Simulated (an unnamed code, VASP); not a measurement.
## One calculation of Be, two programs

File INCAR:

```
SYSTEM = Be
PREC     = Accurate       ! precision mode
ENCUT    = 600            ! plane-wave cutoff, eV
EDIFF    = 1E-7           ! SCF threshold, eV
ISMEAR   = -1             ! smearing method
SIGMA    = 0.1            ! smearing width, eV
LREAL    = .False.        ! projectors in reciprocal space
LASPH    = .True.         ! aspherical terms in the spheres
NELM     = 120            ! most SCF steps
ALGO     = Normal         ! electronic algorithm
ISIF     = 3              ! what is computed and relaxed
LWAVE    = .False.        ! write WAVECAR
LCHARG   = .False.        ! write CHGCAR
GGA      = CA             ! functional
IBRION   = 2              ! ionic algorithm
NSW      = 60             ! ionic steps
EDIFFG   = -0.005         ! ionic threshold
GGA_COMPAT= .False.      
NELMIN   = 4
```

KPOINTS

```
Automatic mesh
0
Gamma
  21 21 21
  0 0 0
```

Contents of POSCAR:

```
Be
1.0
    2.0128407149      0.0000000000      0.0000000000
    0.0000000000      2.0128407149      0.0000000000
    0.0000000000      0.0000000000      2.0128407149
Be
1
Direct
    0.0000000000      0.0000000000      0.0000000000
```

Input for the unnamed code:

```yaml
crystal:
  lattice:
    - [2.0128407149, 0.0, 0.0]
    - [0.0, 2.0128407149, 0.0]
    - [0.0, 0.0, 2.0128407149]
  atoms:
    - { symbol: Be, position: [0.0, 0.0, 0.0] }
kpoints:
  mp_grid: { grid: [21, 21, 21] }
scf:
  occupations: { method: fermi_dirac, width: 0.1 }
hamiltonian:
  xc: lda
  pseudopotentials: { kind: paw }
output:
  forces: true
  stress: true
  write_density: true
  write_potential: true
  elf: true
  volumetric_format: npy
relax:
  f_tol: 0.005
  max_steps: 40
  cell: {}
```

Alike in both runs: task relaxation of cell and atoms; functional LDA; k mesh 21 × 21 × 21; occupations fermi-dirac, width 0.1 eV; no spin polarisation.

```csv
,VASP,unnamed code
version,VASP 6.6.1,unnamed code
potentials or method,"VASP PAW LDA potentials, release 64 (Be)","PAW with the unnamed code's default frozen-core files, scalar-relativistic"
plane-wave cutoff (eV),600,420
valence electrons in the cell,2,2
```

VASP gave:

- relaxed volume (Å³/atom): 9.85
- relaxed cell length with the largest relative difference (Å): 2.144

What did the unnamed code give for the same quantities?

Relaxed volume (Å³/atom): 9.82; relaxed cell length with the largest relative difference (Å): 2.141.

LDA's correlation is that of Perdew and Zunger in VASP and of Perdew and Wang (1992) in the unnamed code.

Noted on VASP's run: the volume moved by over 15 %.

Cost of the runs:

- unnamed code: 6.8 s of wall time on 1 thread of an Arm Neoverse V2, started by `dft run input.yaml --threads 1 --pin off --max-ram 2048MiB --backend cpu --events-out ev --progress --plain --runs-dir out`.

Each time is that of a single run on a shared host, so it is rough. The unnamed code's time covers its whole relaxation, of 7 steps. The unnamed code was a development build. These times show the scale of the cost.
